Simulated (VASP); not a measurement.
# Pb (P6_3/mmc) in VASP: single point with PBE

Aim: the single point of Pb with PBE.

All numbers are computed with VASP 6.6.1; they aren't measurements. Logs are shortened: lines on timing, memory, paths and dates and some standing lists are left out, and cuts for length are marked.

### Step 1. The cell of the first run

It takes space group P6_3/mmc (No. 194, hexagonal). Conventional cell: a = 3.536 Å, b = 3.536 Å, c = 5.894 Å, α = 90.00°, β = 90.00°, γ = 120.00°. Pb (site symmetry -6m2) has 12 Pb at 3.54 to 3.59 Å within 4.6 Å.

### Step 2. Single point, PBE

File INCAR:

```
PREC = Accurate
ENCUT = 520
EDIFF = 1E-6
ISMEAR = 0
SIGMA = 0.1
LREAL = False
LASPH = True
NELM = 80
ALGO = Normal
ISIF = 2
LWAVE = False
LCHARG = False
GGA = PE
NBANDS = 21
```

File KPOINTS:

```
Automatic mesh
0
Gamma
  12 12 8
```

File POSCAR:

```
Pb
1.0
    3.5363141230      0.0000000000      0.0000000000
   -1.7681570615      3.0625378663      0.0000000000
    0.0000000000      0.0000000000      5.8939921981
Pb
2
Direct
    0.3333333333      0.6666666667      0.2500000000
    0.6666666667      0.3333333333      0.7500000000
```

Potentials or basis: VASP PAW PBE potentials, release 64 (Pb_d).

On the command line:

```console
$ cat potpaw_PBE.64/Pb_d/POTCAR > POTCAR
$ mpirun -np 1 vasp_std > vasp.out
```

OUTCAR:

```text
PREC = Accurate
   ENCUT = 520
   EDIFF = 1E-6
   ISMEAR = 0
   LREAL = False
   LASPH = True
   NELM = 80
   ISIF = 2
   GGA = PE

 ion  position               nearest neighbor table
   1  0.333  0.667  0.250-   2 3.59   2 3.59   2 3.59   2 3.59   2 3.59   2 3.59
   2  0.667  0.333  0.750-   1 3.59   1 3.59   1 3.59   1 3.59   1 3.59   1 3.59

  LATTYP: Found a hexagonal cell.
 ALAT       =     3.5363141230
 C/A-ratio  =     1.6667049343

  Lattice vectors:

 A1 = (   3.5363141230,   0.0000000000,   0.0000000000)
 A2 = (  -1.7681570615,   3.0625378663,   0.0000000000)
 A3 = (   0.0000000000,   0.0000000000,   5.8939921981)

Analysis of symmetry for initial positions (statically):
=====================================================================
 Subroutine PRICEL returns:
 Original cell was already a primitive cell.

 Routine SETGRP: Setting up the symmetry group for a
 hexagonal supercell.

 Subroutine GETGRP returns: Found 24 space group operations
 (whereof 12 operations were pure point group operations)
 out of a pool of 24 trial point group operations.

The static configuration has the point symmetry D_3d.
 The point group associated with its full space group is D_6h.

Analysis of symmetry for dynamics (positions and initial velocities):
=====================================================================
 Subroutine PRICEL returns:
 Original cell was already a primitive cell.

 Routine SETGRP: Setting up the symmetry group for a
 hexagonal supercell.

 Subroutine GETGRP returns: Found 24 space group operations
 (whereof 12 operations were pure point group operations)
 out of a pool of 24 trial point group operations.

The dynamic configuration has the point symmetry D_3d.
 The point group associated with its full space group is D_6h.

 Subroutine INISYM returns: Found 24 space group operations
 (whereof 12 operations are pure point group operations),
 and found     1 'primitive' translations

----------------------------------------------------------------------------------------

                                     Primitive cell

  volume of cell :      63.8325

  direct lattice vectors                    reciprocal lattice vectors
     3.536314123  0.000000000  0.000000000     0.282780309  0.163263287  0.000000000
    -1.768157061  3.062537866  0.000000000     0.000000000  0.326526575  0.000000000
     0.000000000  0.000000000  5.893992198     0.000000000  0.000000000  0.169664290

  length of vectors
     3.536314123  3.536314123  5.893992198     0.326526575  0.326526575  0.169664290

  position of ions in fractional coordinates (direct lattice)
     0.333333333  0.666666667  0.250000000
     0.666666667  0.333333333  0.750000000

  ion indices of the primitive-cell ions
   primitive index   ion index
                 1           1
                 2           2

----------------------------------------------------------------------------------------

 KPOINTS: Automatic mesh

Automatic generation of k-mesh.
 Grid dimensions read from file:
 generate k-points for:   12   12    8

 Generating k-lattice:

  Cartesian coordinates                     Fractional coordinates (reciprocal lattice)
     0.023565026  0.013605274  0.000000000     0.083333333  0.000000000  0.000000000
     0.000000000  0.027210548  0.000000000     0.000000000  0.083333333  0.000000000
     0.000000000  0.000000000  0.021208036     0.000000000  0.000000000  0.125000000

  Length of vectors
     0.027210548  0.027210548  0.021208036

  Shift w.r.t. Gamma in fractional coordinates (k-lattice)
     0.000000000  0.000000000  0.000000000

 Subroutine IBZKPT returns following result:
 ===========================================

 Found     95 irreducible k-points:

 Following reciprocal coordinates:
            Coordinates               Weight
  0.000000  0.000000  0.000000      1.000000
  0.083333  0.000000  0.000000      6.000000
  0.166667  0.000000  0.000000      6.000000
  0.250000  0.000000  0.000000      6.000000
  0.333333  0.000000  0.000000      6.000000
  0.416667 -0.000000  0.000000      6.000000
[... 16 lines left out ...]
  0.250000  0.000000  0.125000     12.000000
  0.333333  0.000000  0.125000     12.000000
 [... further k-points ...]
   k-points           NKPTS =     95   k-points in BZ     NKDIM =     95   number of bands    NBANDS=     21
   number of dos      NEDOS =    301   number of ions     NIONS =      2
   total plane-waves  NPLWV =  37632
   dimension x,y,z NGX =    28 NGY =   28 NGZ =   48
   dimension x,y,z NGXF=    56 NGYF=   56 NGZF=   96
   ions per type =               2
   NGX,Y,Z   is equivalent  to a cutoff of  13.16, 13.16, 13.54 a.u.
   NGXF,Y,Z  is equivalent  to a cutoff of  26.33, 26.33, 27.08 a.u.
 SYSTEM =  unknown system
   PREC   = accura    normal or accurate (medium, high low for compatibility)
   ISTART =      0    job   : 0-new  1-cont  2-samecut
   ICHARG =      2    charge: 1-file 2-atom 10-const
   ISPIN  =      1    spin polarized calculation?
   LNONCOLLINEAR =      F non collinear calculations
   LSORBIT =      F    spin-orbit coupling
   LASPH  =      T    aspherical Exc in radial PAW
   ENCUT  =  520.0 eV  38.22 Ry    6.18 a.u.   6.58  6.58 10.96*2*pi/ulx,y,z
   NELM   =     80;   NELMIN=  2; NELMDL= -5     # of ELM steps
   EDIFF  = 0.1E-05   stopping-criterion for ELM
   LREAL  =      F    real-space projection
   EDIFFG = 0.1E-04   stopping-criterion for IOM
   NSW    =      0    number of steps for IOM
   IBRION =     -1    ionic relax: 0-MD 1-quasi-New 2-CG
   NFREE  =      0    steps in history (QN), initial steepest desc. (CG)
   ISIF   =      2    stress and relaxation
   ISYM   =      2    0-nonsym 1-usesym 2-fastsym
   POTIM  = 0.5000    time-step for ionic-motion
   TEBEG  =    0.0;   TEEND  =   0.0 temperature during run
   PSTRESS=    0.0 pullay stress
   NELECT =      28.0000    total number of electrons
   NUPDOWN=      -1.0000    fix difference up-down
   EMIN   =  10.00;   EMAX   =-10.00  energy-range for DOS
   EFERMI =   0.00;   METHOD = LEGACY
   ISMEAR =     0;   SIGMA  =   0.10  broadening in eV -4-tet -1-fermi 0-gaus
   EFERMI_NEDOS =   21; number of points for ismear=-14 and -15
   IALGO  =     38    algorithm
   IMIX   =      4    mixing-type and parameters
     AMIX     =   0.40;   BMIX     =  1.00
     AMIX_MAG =   1.60;   BMIX_MAG =  1.00
  volume/ion in A,a.u.               =      31.92       215.38
  Fermi-wavevector in a.u.,A,eV,Ry     =   1.243885  2.350602 21.051612  1.547250
  Thomas-Fermi vector in A             =   2.378176
   LORBIT       =      0    0 simple, 1 ext, 2 COOP (PROOUT), +10 PAW based schemes
   GGA     = PE    functional components
   LHFCALC =     F    Hartree Fock is set to
   AEXX    =    0.0000 exact exchange contribution
   IVDW    =     0    specifies the selected vdW correction
   LEPSILON=     F    determine dielectric tensor
   LRPA    =     F    only Hartree local field effects (RPA)
 non-spin polarized calculation
 Gauss-broadening in eV      SIGMA  =   0.10
  energy-cutoff  :      520.00
  volume of cell :       63.83
 maximum number of plane-waves:      1761
 NGX is ok and might be reduce to    28
   NGX = 13   NGY = 13   NGZ = 21

 number of electron      27.9999993 magnetization

 Free energy of the ion-electron system (eV)
  ---------------------------------------------------
  ext. energy  EPLUGINS =         0.00000000
  ---------------------------------------------------
  free energy    TOTEN  =        -7.09863997 eV

  energy without entropy =       -7.09044246  energy(sigma->0) =       -7.09454121

 E-fermi :   6.6806     XC(G=0):  -9.9427

 val. band max:        6.6585593857   @ k =   0.2500   0.0833   0.2500
 cond. band min:       6.6847871399   @ k =   0.2500   0.0000   0.0000
 fundamental gap:      0.0262277542
 Fermi energy:         6.6805830160

 k-point     1 :       0.0000    0.0000    0.0000
  band No.  band energies     occupation
      1     -10.3446      2.00000
      2     -10.3351      2.00000
      3     -10.3071      2.00000
      4     -10.3071      2.00000
      5     -10.2911      2.00000
      6     -10.2911      2.00000
[... 13 lines left out ...]
     20      15.8092      0.00000
     21      17.7475      0.00000

 k-point     2 :       0.0833    0.0000    0.0000
  band No.  band energies     occupation
      1     -10.3435      2.00000
      2     -10.3318      2.00000
      3     -10.3007      2.00000
      4     -10.2922      2.00000
      5     -10.2877      2.00000
      6     -10.2766      2.00000
[... 13 lines left out ...]
     20      16.3093      0.00000
     21      17.4327      0.00000

 k-point     3 :       0.1667    0.0000    0.0000
  band No.  band energies     occupation
      1     -10.3636      2.00000
      2     -10.3089      2.00000
      3     -10.2988      2.00000
      4     -10.2614      2.00000
      5     -10.2549      2.00000
      6     -10.2523      2.00000
[... 13 lines left out ...]
     20      16.3304      0.00000
     21      17.1769      0.00000

 k-point     4 :       0.2500    0.0000    0.0000
  band No.  band energies     occupation
      1     -10.3927      2.00000
      2     -10.3131      2.00000
      3     -10.2918      2.00000
      4     -10.2696      2.00000
      5     -10.2693      2.00000
      6     -10.2018      2.00000
[... 13 lines left out ...]
     20      15.7033      0.00000
     21      16.9329      0.00000

 k-point     5 :       0.3333    0.0000    0.0000
  band No.  band energies     occupation
      1     -10.4208      2.00000
      2     -10.3266      2.00000
      3     -10.3249      2.00000
      4     -10.2852      2.00000
      5     -10.2343      2.00000
      6     -10.1974      2.00000
[... 13 lines left out ...]
     20      15.2890      0.00000
     21      16.6347      0.00000
[... 382 lines left out ...]
     20      16.2796      0.00000
     21      17.4820      0.00000

 k-point    22 :       0.1667    0.0000    0.1250
  band No.  band energies     occupation
      1     -10.3621      2.00000
      2     -10.3104      2.00000
      3     -10.3064      2.00000
      4     -10.2706      2.00000
      5     -10.2654      2.00000
      6     -10.2395      2.00000
[... 13 lines left out ...]
     20      16.2425      0.00000
     21      16.5584      0.00000

 k-point    23 :       0.2500    0.0000    0.1250
  band No.  band energies     occupation
      1     -10.3904      2.00000
      2     -10.3172      2.00000
      3     -10.3068      2.00000
      4     -10.2656      2.00000
      5     -10.2536      2.00000
      6     -10.2099      2.00000
[... 13 lines left out ...]
     20      15.2048      0.00000
     21      16.2609      0.00000

 k-point    24 :       0.3333    0.0000    0.1250
  band No.  band energies     occupation
      1     -10.4177      2.00000
      2     -10.3334      2.00000
      3     -10.3297      2.00000
      4     -10.2789      2.00000
      5     -10.2274      2.00000
      6     -10.2092      2.00000
[... 13 lines left out ...]
     20      14.7476      0.00000
     21      16.4588      0.00000

 [... further k-points ...]
[... 5 lines left out ...]
  --------------------------------------------------------------------------------------
  -------------------------------------------------------------------------------------
  Total       -0.0179875     -0.0179875     -0.0176283      0.0000000      0.0000000      0.0000000
  in kB       -0.4514813     -0.4514813     -0.4424648      0.0000000      0.0000000      0.0000000
  external PRESSURE =      -0.4484758 kB  Pullay stress =       0.0000000 kB

 VOLUME and BASIS-vectors are now :
 -----------------------------------------------------------------------------
  energy-cutoff  :      520.00
  volume of cell :       63.83
      direct lattice vectors                 reciprocal lattice vectors
     3.536314123  0.000000000  0.000000000     0.282780309  0.163263287  0.000000000
    -1.768157061  3.062537866  0.000000000     0.000000000  0.326526575  0.000000000
     0.000000000  0.000000000  5.893992198     0.000000000  0.000000000  0.169664290

 POSITION                                       TOTAL-FORCE (eV/Angst)
 -----------------------------------------------------------------------------------
     -0.00000      2.04169      1.47350        -0.000000     -0.000000      0.000000
      1.76816      1.02085      4.42049         0.000000      0.000000      0.000000
 -----------------------------------------------------------------------------------
    total drift:                               -0.000000      0.000000      0.000000

  FREE ENERGIE OF THE ION-ELECTRON SYSTEM (eV)
  ---------------------------------------------------
  free  energy   TOTEN  =        -7.0986399718 eV

  energy  without entropy=       -7.0904424561  energy(sigma->0) =       -7.09454121
```

It took 40 s on 1 thread of AMD EPYC 9R45 (Zen 5), shared host; peak memory 0.21 GiB.

What came out:

```yaml
Free_energy: -7.0986 eV
Pressure: 0.0 GPa
Band_gap_on_the_k_mesh: zero (band 14 reaches 12.28 eV, above the bottom of band 15 at 4.84 eV)
```

Caveat: spin-orbit coupling is left out, which moves the levels of the heavy elements.
